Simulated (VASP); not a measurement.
Yb:

```
Yb
1.0
    -2.07933    2.07933    2.07933
     2.07933   -2.07933    2.07933
     2.07933    2.07933   -2.07933
Yb
1
Direct
  0.00000 0.00000 0.00000
```

This isn't the form of Yb at room conditions, which is fcc.

Base run:

| Item | Value |
| --- | --- |
| Program | VASP 6.6.1 |
| Functional | PBE |
| Potentials or basis | VASP PAW PBE potentials, release 64 (Yb) |
| Cutoff | 520 eV |
| k mesh | 15 × 15 × 15 |
| Occupations | fermi-dirac, width 0.05 eV |
| Spin | no spin polarisation |

Its results: band gap on the k mesh zero (bands 12 and 13 overlap by 0.64 eV); pressure -0.4 GPa.

Task: The run is repeated on the same cell with these changes: further incar settings from ALGO = Normal; EDIFF = 1e-06; NBANDS = 18 to ALGO = Normal; EDIFF = 1e-08; NBANDS = 18. What comes out?

Result: Band gap on the k mesh zero (bands 12 and 13 overlap by 0.64 eV); pressure -1.0 GPa.

Caveats: spin-orbit coupling is left out, which moves the levels of the heavy elements.

Of two timed runs behind this, the shorter took 2.7 min of wall time and the longer 3.2 min, on one MPI rank of Intel Xeon Platinum 8488C (Sapphire Rapids). Of these: PBE single point, 2.7 min. Launch command: `mpirun -np 1 vasp_std > vasp.out`. The hosts were shared with other jobs, which can slow a run.
